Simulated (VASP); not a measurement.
Write the native input for VASP 6.6.1 that does the following.

| Item | Value |
| --- | --- |
| Task | single point |
| Functional | LDA |
| Potentials or basis | VASP PAW LDA potentials, release 64 (Se, In_d, S) |
| Cutoff | 400 eV |
| k mesh | 12 × 12 × 1 |
| Occupations | gaussian, width 0.04 eV |
| Spin | no spin polarisation |
| Dipole correction | yes |
| Further INCAR settings | ALGO = Normal; EDIFF = 1e-06; NBANDS = 48; NELMDL = -8 |

The structure of In2SeS (an interface model) (l.s) lies in POSCAR:

```
In2SeS
1.0
    3.8780952916      0.0000000000      0.0000000000
   -1.9390476458      3.3585290408      0.0000000000
    0.0000000000      0.0000000000     28.5600000000
Se In S
2 4 2
Direct
    0.6666666667      0.3333333333      0.2679544505
    0.6666666667      0.3333333333      0.4559918860
    0.3333333333      0.6666666667      0.3140660281
    0.3333333333      0.6666666667      0.4098203696
    0.3333333333      0.6666666667      0.5927821893
    0.3333333333      0.6666666667      0.6890043125
    0.0000000000      0.0000000000      0.5527503577
    0.0000000000      0.0000000000      0.7288348882
```

The input as run:

INCAR

```
PREC = Accurate
ENCUT = 400
EDIFF = 1E-6
ISMEAR = 0
SIGMA = 0.04
LREAL = False
LASPH = True
NELM = 120
ALGO = Normal
ISIF = 2
LWAVE = False
LCHARG = False
LDIPOL = True
IDIPOL = 3
DIPOL = 0.5 0.5 0.501
GGA = CA
NBANDS = 48
GGA_COMPAT = False
NELMDL = -8
```

KPOINTS

```
Automatic mesh
0
Gamma
  12 12 1
```

Potentials or basis: VASP PAW LDA potentials, release 64 (Se, In_d, S).

The run is started by

```console
$ cat potpaw_LDA.64/Se/POTCAR potpaw_LDA.64/In_d/POTCAR potpaw_LDA.64/S/POTCAR > POTCAR
$ mpirun -np 1 vasp_std > vasp.out
```

It gave:

The largest force is 0.034 eV/Å and the band gap on the k mesh is 1.11 eV, indirect (least direct gap 1.19 eV).

Caveat: spin-orbit coupling is left out, which moves the levels of the heavy elements.

It took 6.5 min on 1 thread of AMD EPYC 9R45 96-Core Processor (Zen 5), on a shared host, peak memory 0.38 GiB.
